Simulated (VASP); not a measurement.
Wanted: the native input for a VASP 6.6.1 run.

| Quantity | Value |
| --- | --- |
| Task | single point |
| Functional | PBE |
| Potentials or basis | VASP PAW PBE potentials, release 64 (W_sv) |
| Cutoff | 500 eV |
| k mesh | 14 × 14 × 14 |
| Occupations | fermi-dirac, width 0.1 eV |
| Spin | non-collinear spin, zero start, spin-orbit coupling |
| Starting moments | [[0.0, 0.0, 0.0]] μB |
| Dipole correction | no |
| Further INCAR settings | ALGO = Normal; EDIFF = 1e-06; NBANDS = 25 |

The structure of W lies in POSCAR:

```
W
1.0
   -1.5921723370      1.5921723370      1.5921723370
    1.5921723370     -1.5921723370      1.5921723370
    1.5921723370      1.5921723370     -1.5921723370
W
1
Direct
    0.0000000000      0.0000000000      0.0000000000
```

The input as run:

INCAR

```
SYSTEM = W
  PREC = Accurate
  ENCUT = 500
  EDIFF = 1E-6
  ISMEAR = -1
  SIGMA = 0.1
  LREAL = .FALSE.
  LASPH = .TRUE.
  NELM = 200
  ALGO = Normal
  ISIF = 2
  LWAVE = .FALSE.
  LCHARG = .TRUE.
  LNONCOLLINEAR = .TRUE.
  MAGMOM = 0 0 0
  LORBIT = 11
  LSORBIT = .TRUE.
  GGA_COMPAT = .FALSE.
  LORBMOM = .TRUE.
  LMAXMIX = 4
  GGA = PE
  LVHAR = .TRUE.
  NBANDS = 25
```

KPOINTS

```
regular mesh
0
G
  14 14 14
  0 0 0
```

Potentials or basis: VASP PAW PBE potentials, release 64 (W_sv).

Launch:

```console
$ cat potpaw_PBE.64/W_sv/POTCAR > POTCAR
$ mpirun -np 1 vasp_ncl > vasp.out
```

Results of the run:

```json
{
  "Pressure": "1.4 GPa",
  "Net moment": "0.00 μB per cell",
  "Valence electrons inside the program's atomic spheres": "W 12.07"
}
```

Run time: 53 s on 1 thread of Intel Xeon 8481C (shared host), peak memory 0.2 GiB.
